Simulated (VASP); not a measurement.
Wanted: the native input for a VASP 6.6.1 run.

| Property | Result |
| --- | --- |
| Task | single point |
| Functional | PBE |
| Potentials or basis | VASP PAW PBE potentials, release 64 (Cs_sv, Br) |
| Cutoff | 500 eV |
| k mesh | 6 × 6 × 6 |
| Occupations | gaussian, width 0.01 eV |
| Spin | no spin polarisation |
| Dipole correction | no |
| Further INCAR settings | ALGO = Normal; EDIFF = 1e-06; NBANDS = 15 |

The structure of CsBr lies in POSCAR:

```
CsBr
1.0
    0.0000000000      4.0917654480      4.0917654480
    4.0917654480      0.0000000000      4.0917654480
    4.0917654480      4.0917654480      0.0000000000
Cs Br
1 1
Direct
    0.0000000000      0.0000000000      0.0000000000
    0.2500000000      0.2500000000      0.2500000000
```

These files were run (other wordings do the same):

INCAR

```
SYSTEM = CsBr
PREC = Accurate
ENCUT = 500
EDIFF = 1E-6
ISMEAR = 0
SIGMA = 0.01
LREAL = .False.
LASPH = .True.
NELM = 120
ALGO = Normal
ISIF = 2
LWAVE = .False.
LCHARG = .False.
GGA = PE
NBANDS = 15
GGA_COMPAT = .False.
```

KPOINTS

```
regular mesh
0
Gamma
  6 6 6
  0 0 0
```

Potentials or basis: VASP PAW PBE potentials, release 64 (Cs_sv, Br).

Run with:

```bash
$ cat potpaw_PBE.64/Cs_sv/POTCAR potpaw_PBE.64/Br/POTCAR > POTCAR
$ mpirun -np 1 vasp_std > vasp.out
```

Results of the run:

* Pressure: 0.0 GPa
* Band gap on the k mesh: 3.97 eV (least direct gap 4.15 eV)

Caveat: the structure was generated, so it needn't be the stable form of CsBr; spin-orbit coupling is left out, which moves the levels of the heavy elements.

It took 37 s on 1 thread of Intel(R) Xeon(R) Platinum 8375C CPU @ 2.90GHz (Ice Lake), on a shared host, peak memory 0.24 GiB.
